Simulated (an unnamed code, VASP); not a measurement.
**One calculation of BeS, two programs**

```
CELL_PARAMETERS angstrom
0.00000 2.43431 2.43431
2.43431 0.00000 2.43431
2.43431 2.43431 0.00000
ATOMIC_POSITIONS crystal
Be 0.00000 0.00000 0.00000
S 0.25000 0.25000 0.25000
```

Alike in both runs: task single point; functional PBE; k mesh 6 × 6 × 6; no spin polarisation.

|  | VASP | unnamed code |
| --- | --- | --- |
| version | VASP 6.6.1 | unnamed code |
| potentials or method | VASP PAW PBE potentials, release 64 (Be, S) | plane waves |
| plane-wave cutoff (eV) | 600 | 420 |
| occupations | methfessel-paxton of order 1, width 0.2 eV | cold, width 0.2 eV |
| valence electrons in the cell | 8 | 8 |

The unnamed code gave:

* gap on the k mesh at the Fermi level (eV): 3.13
* pressure (GPa): 0.5

Problem. Estimate VASP's values.

Solution. gap on the k mesh at the Fermi level (eV): 3.14; pressure (GPa): 0.5.

Time and hardware:

|  | VASP | unnamed code |
| --- | --- | --- |
| wall time | not given | 0.28 s |
| run on | 1 core | 4 threads |
| processor | Intel Xeon 8259CL | Arm Neoverse V1 |
| launch command | `mpirun -np 1 vasp_std > vasp.out` | `dft run input.yaml --threads 4 --pin off --max-ram 3686MiB --backend cpu --events-out ev --progress --plain --runs-dir out` |

Each time is that of a single run on a host shared with other jobs, which can slow it. A time includes anything else that the run computed. The unnamed code was a development build. These times show the scale of the cost.
